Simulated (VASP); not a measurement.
# P (P4/mmm) in VASP: further runs

Runs on P. Level: PBE. Tasks: single point.

Program: VASP 6.6.1. These are calculated values, not measurements. Logs are shortened: lines on timing, memory, paths and dates and some standing lists are left out, and cuts for length are marked.

**1. The cell of the first run**

Symmetry: P4/mmm, No. 123, tetragonal system. The conventional cell has a = 4.305 Å, b = 4.305 Å, c = 4.411 Å, α = 90.00°, β = 90.00°, γ = 90.00°. P (site symmetry 4/mmm) has 6 P at 4.30 to 4.41 Å within 5.6 Å.

**2. Single point, PBE**

INCAR

```
ALGO     = Normal         # electronic algorithm
EDIFF    = 1E-6           # SCF threshold, eV
ENCUT    = 500            # plane-wave cutoff, eV
GGA      = PE             # functional
GGA_COMPAT= False        
ISIF     = 2              # what is computed and relaxed
ISMEAR   = -1             # smearing method
LASPH    = True           # aspherical terms in the spheres
LCHARG   = False          # write CHGCAR
LREAL    = False          # projectors in reciprocal space
LWAVE    = False          # write WAVECAR
NBANDS   = 12             # bands
NELM     = 120            # most SCF steps
PREC     = Accurate       # precision mode
SIGMA    = 0.1            # smearing width, eV
```

KPOINTS

```
k-points
0
Gamma
  3 3 4
```

POSCAR

```
P
1.0
    6.0878881600      0.0000000000      0.0000000000
    0.0000000000      6.0878881600      0.0000000000
    0.0000000000      0.0000000000      4.4106663000
P
2
Direct
    0.7500000000      0.2500000000      0.0000000000
    0.2500000000      0.7500000000      0.0000000000
```

Potentials or basis: VASP PAW PBE potentials, release 64 (P).

Started as:

```bash
$ cat potpaw_PBE.64/P/POTCAR > POTCAR
$ mpirun -np 1 vasp_std > vasp.out
```

OUTCAR:

```text
EDIFF = 1E-6
   ENCUT = 500
   GGA = PE
   ISIF = 2
   ISMEAR = -1
   LASPH = True
   LREAL = False
   NELM = 120
   PREC = Accurate

 ion  position               nearest neighbor table
   1  0.750  0.250  0.000-
   2  0.250  0.750  0.000-

  LATTYP: Found a simple tetragonal cell.
 ALAT       =     6.0878881600
 C/A-ratio  =     0.7244985755

  Lattice vectors:

 A1 = (   6.0878881600,   0.0000000000,   0.0000000000)
 A2 = (   0.0000000000,   6.0878881600,   0.0000000000)
 A3 = (   0.0000000000,   0.0000000000,   4.4106663000)

Analysis of symmetry for initial positions (statically):
=====================================================================
 Subroutine PRICEL returns following result:

  LATTYP: Found a simple tetragonal cell.
 ALAT       =     4.3047870010
 C/A-ratio  =     1.0245957115

  Lattice vectors:

 A1 = (   3.0439440800,  -3.0439440800,   0.0000000000)
 A2 = (   3.0439440800,   3.0439440800,   0.0000000000)
 A3 = (   0.0000000000,   0.0000000000,   4.4106663000)

   2 primitive cells build up your supercell.

 Routine SETGRP: Setting up the symmetry group for a
 simple tetragonal supercell.

 Subroutine GETGRP returns: Found 16 space group operations
 (whereof  8 operations were pure point group operations)
 out of a pool of 16 trial point group operations.

The static configuration has the point symmetry D_2h.
 The point group associated with its full space group is D_4h.

Analysis of symmetry for dynamics (positions and initial velocities):
=====================================================================
 Subroutine PRICEL returns following result:

  LATTYP: Found a simple tetragonal cell.
 ALAT       =     4.3047870010
 C/A-ratio  =     1.0245957115

  Lattice vectors:

 A1 = (   3.0439440800,  -3.0439440800,   0.0000000000)
 A2 = (   3.0439440800,   3.0439440800,   0.0000000000)
 A3 = (   0.0000000000,   0.0000000000,   4.4106663000)

   2 primitive cells build up your supercell.

 Routine SETGRP: Setting up the symmetry group for a
 simple tetragonal supercell.

 Subroutine GETGRP returns: Found 16 space group operations
 (whereof  8 operations were pure point group operations)
 out of a pool of 16 trial point group operations.

The dynamic configuration has the point symmetry D_2h.
 The point group associated with its full space group is D_4h.
[... 85 lines left out ...]
   IBRION =     -1    ionic relax: 0-MD 1-quasi-New 2-CG
   NFREE  =      0    steps in history (QN), initial steepest desc. (CG)
   ISIF   =      2    stress and relaxation
   ISYM   =      2    0-nonsym 1-usesym 2-fastsym
   POTIM  = 0.5000    time-step for ionic-motion
   TEBEG  =    0.0;   TEEND  =   0.0 temperature during run
   PSTRESS=    0.0 pullay stress
   NELECT =      10.0000    total number of electrons
   NUPDOWN=      -1.0000    fix difference up-down
   EMIN   =  10.00;   EMAX   =-10.00  energy-range for DOS
   EFERMI =   0.00;   METHOD = LEGACY
   ISMEAR =    -1;   SIGMA  =   0.10  broadening in eV -4-tet -1-fermi 0-gaus
   EFERMI_NEDOS =   21; number of points for ismear=-14 and -15
   IALGO  =     38    algorithm
   IMIX   =      4    mixing-type and parameters
     AMIX     =   0.40;   BMIX     =  1.00
     AMIX_MAG =   1.60;   BMIX_MAG =  1.00
  volume/ion in A,a.u.               =      81.73       551.57
  Fermi-wavevector in a.u.,A,eV,Ry     =   0.645053  1.218974  5.661301  0.416094
  Thomas-Fermi vector in A             =   1.712583
   LORBIT       =      0    0 simple, 1 ext, 2 COOP (PROOUT), +10 PAW based schemes
   GGA     = PE    functional components
   LHFCALC =     F    Hartree Fock is set to
   AEXX    =    0.0000 exact exchange contribution
   IVDW    =     0    specifies the selected vdW correction
   LEPSILON=     F    determine dielectric tensor
   LRPA    =     F    only Hartree local field effects (RPA)
 non-spin polarized calculation
  energy-cutoff  :      500.00
  volume of cell :      163.47
 maximum number of plane-waves:      4161
 NGX is ok and might be reduce to    48

 number of electron      10.0000000 magnetization

 number of electron       9.9999999 magnetization

 Free energy of the ion-electron system (eV)
  ---------------------------------------------------
  ext. energy  EPLUGINS =         0.00000000
  ---------------------------------------------------
  free energy    TOTEN  =        -2.28889723 eV

  energy without entropy =       -2.03047999  energy(sigma->0) =       -2.15968861

 E-fermi :  -3.0852     XC(G=0):  -4.8745

 val. band max:       -3.1378904228   @ k =   0.3333   0.3333   0.2500
 cond. band min:      -3.0382825199   @ k =   0.3333   0.3333   0.2500
 fundamental gap:      0.0996079029
 Fermi energy:        -3.0851838365

 k-point     1 :       0.0000    0.0000    0.0000
  band No.  band energies     occupation
      1     -11.8314      2.00000
      2     -11.5251      2.00000
      3      -3.5992      1.98835
      4      -3.5992      1.98835
      5      -2.6669      0.03005
      6      -2.5686      0.01135
      7      -2.5686      0.01135
      8      -2.3948      0.00201
      9       1.5980      0.00000
     10       2.8574      0.00000
     11       4.4198      0.00000
     12       4.4804      0.00000
[... 106 lines left out ...]
 k-point     9 :       0.3333    0.3333    0.5000
  band No.  band energies     occupation
      1     -11.5915      2.00000
      2     -11.5195      2.00000
      3      -3.6190      1.99044
      4      -3.5810      1.98605
      5      -3.4882      1.96509
      6      -3.3823      1.90253
      7      -2.6379      0.02258
      8      -2.3621      0.00145
      9       3.0238      0.00000
     10       3.1882      0.00000
     11       4.6210      0.00000
     12       5.3528      0.00000

------------------------ aborting loop because EDIFF is reached ----------------------------------------

  FORCE on cell =-STRESS in cart. coord.  units (eV):
  Direction    XX          YY          ZZ          XY          YZ          ZX
  --------------------------------------------------------------------------------------
  -------------------------------------------------------------------------------------
  Total       -3.6370362     -3.6370362     -2.5748997      0.0000000      0.0000000      0.0000000
  in kB      -35.6468101    -35.6468101    -25.2367464      0.0000000      0.0000000      0.0000000
  external PRESSURE =     -32.1767888 kB  Pullay stress =       0.0000000 kB

 VOLUME and BASIS-vectors are now :
 -----------------------------------------------------------------------------
  energy-cutoff  :      500.00
  volume of cell :      163.47
      direct lattice vectors                 reciprocal lattice vectors
     6.087888160  0.000000000  0.000000000     0.164260573  0.000000000  0.000000000
     0.000000000  6.087888160  0.000000000     0.000000000  0.164260573  0.000000000
     0.000000000  0.000000000  4.410666300     0.000000000  0.000000000  0.226723114

 POSITION                                       TOTAL-FORCE (eV/Angst)
 -----------------------------------------------------------------------------------
      4.56592      1.52197      0.00000        -0.000000     -0.000000     -0.000000
      1.52197      4.56592      0.00000         0.000000      0.000000      0.000000
 -----------------------------------------------------------------------------------
    total drift:                               -0.000000     -0.000000     -0.000000

  FREE ENERGIE OF THE ION-ELECTRON SYSTEM (eV)
  ---------------------------------------------------
  free  energy   TOTEN  =        -2.2888972341 eV

  energy  without entropy=       -2.0304799913  energy(sigma->0) =       -2.15968861
```

OSZICAR:

```text
N       E                     dE             d eps       ncg     rms          rms(c)
DAV:   1     0.318579980081E+02    0.31858E+02   -0.29678E+03   216   0.557E+02
DAV:   2    -0.327257497903E+00   -0.32185E+02   -0.31533E+02   340   0.823E+01
DAV:   3    -0.227627229116E+01   -0.19490E+01   -0.18986E+01   268   0.214E+01
DAV:   4    -0.231459071388E+01   -0.38318E-01   -0.38289E-01   268   0.387E+00
DAV:   5    -0.231567620939E+01   -0.10855E-02   -0.10854E-02   280   0.652E-01    0.705E-01
DAV:   6    -0.229211437061E+01    0.23562E-01   -0.31391E-02   276   0.741E-01    0.355E-01
DAV:   7    -0.228770000629E+01    0.44144E-02   -0.28899E-02   244   0.723E-01    0.181E-01
DAV:   8    -0.228885919120E+01   -0.11592E-02   -0.13655E-03   260   0.190E-01    0.149E-02
DAV:   9    -0.228887603302E+01   -0.16842E-04   -0.19769E-05   296   0.274E-02    0.598E-03
DAV:  10    -0.228889434242E+01   -0.18309E-04   -0.11140E-05   248   0.215E-02    0.326E-03
DAV:  11    -0.228889708831E+01   -0.27459E-05   -0.37451E-06   256   0.122E-02    0.865E-04
DAV:  12    -0.228889723413E+01   -0.14582E-06   -0.32992E-08   196   0.119E-03
   1 F= -.22888972E+01 E0= -.21596886E+01  d E =-.258417E+00
```

stdout:

```text
POSCAR found type information on POSCAR P
 POSCAR found :  1 types and       2 ions
 scaLAPACK will be used
 LDA part: xc-table for (Slater+PW92), standard interpolation
 POSCAR, INCAR and KPOINTS ok, starting setup
 FFT: planning ... GRIDC
 FFT: planning ... GRID_SOFT
 FFT: planning ... GRID
 WAVECAR not read
 entering main loop
```

Wall time 10 s (1 thread of AMD EPYC 7R13 (Zen 3), shared host); peak memory 0.21 GiB.

What came out:

```yaml
Free_energy: -2.2889 eV
Pressure: -3.2 GPa
Band_gap_on_the_k_mesh: zero (bands 5 and 6 overlap by 0.72 eV)
```

Stress tensor (GPa, compression positive):
```
-3.56  0.00  0.00
 0.00 -3.56  0.00
 0.00  0.00 -2.52
```

Levels at points of the mesh, in eV from the Fermi level:
| k point | band 3 | band 4 | band 5 | band 6 | band 7 | band 8 |
| --- | --- | --- | --- | --- | --- | --- |
| (0.00, 0.00, 0.00) | -0.51 | -0.51 | 0.42 | 0.52 | 0.52 | 0.69 |
| (0.00, 0.00, 0.50) | -0.74 | -0.32 | -0.32 | -0.23 | 0.63 | 0.63 |

Caveat: the cell stands under tension; the nearest neighbours stand farther apart than a usual bond; this functional lacks dispersion, which binds layers or chains, so the pressure and a relaxed spacing across them are unreliable.

**3. Single point, PBE**

INCAR

```
ALGO = Normal ; EDIFF = 1E-6
ENCUT = 500 ; GGA = PE
GGA_COMPAT = F ; ISIF = 2
ISMEAR = 0 ; LASPH = T
LCHARG = T ; LELF = T
LREAL = F ; LVHAR = T
LWAVE = F ; NBANDS = 12
NELM = 120 ; PREC = Accurate
SIGMA = 0.1
```

KPOINTS is that of step 2.

POSCAR is that of step 2.

Potentials or basis: VASP PAW PBE potentials, release 64 (P).

Started as:

```bash
$ cat potpaw_PBE.64/P/POTCAR > POTCAR
$ mpirun -np 1 vasp_std > vasp.out
```

It took 12 s on 1 thread of AMD EPYC 7R13 (Zen 3), shared host; peak memory 0.21 GiB.

It converged, with:

```
Free energy            : -2.1851 eV
Pressure               : -3.4 GPa
Band gap on the k mesh : zero (bands 5 and 6 overlap by 0.71 eV)
```

Stress tensor (GPa, compression positive):
```
-3.90  0.00  0.00
 0.00 -3.90  0.00
 0.00  0.00 -2.51
```

Levels at points of the mesh, in eV from the Fermi level:
```
           k point  band 3  band 4  band 5  band 6  band 7  band 8
(0.00, 0.00, 0.00)   -0.50   -0.50    0.42    0.53    0.53    0.69
(0.00, 0.00, 0.50)   -0.73   -0.31   -0.31   -0.22    0.64    0.64
```

Caveat: the cell stands under tension; the nearest neighbours stand farther apart than a usual bond; this functional lacks dispersion, which binds layers or chains, so the pressure and a relaxed spacing across them are unreliable.

**4. Single point, PBE**

INCAR

```
SYSTEM = P
PREC = Accurate
ENCUT = 500
EDIFF = 1E-6
ISMEAR = -1
SIGMA = 0.1
LREAL = .False.
LASPH = .True.
NELM = 120
ALGO = Normal
ISIF = 2
LWAVE = .False.
LCHARG = .True.
GGA = PE
LELF = .True.
LVHAR = .True.
NBANDS = 12
GGA_COMPAT = .False.
```

KPOINTS

```
Automatic mesh
0
Gamma
  3 3 4
  0 0 0
```

POSCAR is that of step 3.

Started as:

```bash
$ cat potpaw_PBE.64/P/POTCAR > POTCAR
$ mpirun -np 1 vasp_std > vasp.out
```

Run time: 12 s. Hardware: 1 thread of AMD EPYC 7R13 (Zen 3), shared host; peak memory 0.21 GiB.

Results (log left out):

```
Free energy            : -2.2889 eV
Pressure               : -3.2 GPa
Band gap on the k mesh : zero (bands 5 and 6 overlap by 0.72 eV)
```

Stress tensor (GPa, compression positive):
```
-3.56  0.00  0.00
 0.00 -3.56  0.00
 0.00  0.00 -2.52
```

Levels at points of the mesh, in eV from the Fermi level:
| k point | band 1 | band 2 | band 3 | band 4 | band 5 | band 6 | band 7 | band 8 | band 9 | band 10 |
| --- | --- | --- | --- | --- | --- | --- | --- | --- | --- | --- |
| (0.00, 0.00, 0.00) | -8.75 | -8.44 | -0.51 | -0.51 | 0.42 | 0.52 | 0.52 | 0.69 | 4.68 | 5.94 |
| (0.00, 0.00, 0.50) | -8.62 | -8.33 | -0.74 | -0.32 | -0.32 | -0.23 | 0.63 | 0.63 | 6.51 | 6.93 |

Caveat: the cell stands under tension; the nearest neighbours stand farther apart than a usual bond; this functional lacks dispersion, which binds layers or chains, so the pressure and a relaxed spacing across them are unreliable.

The gap in the log of VASP goes by the Fermi energy; the results here count the filled bands.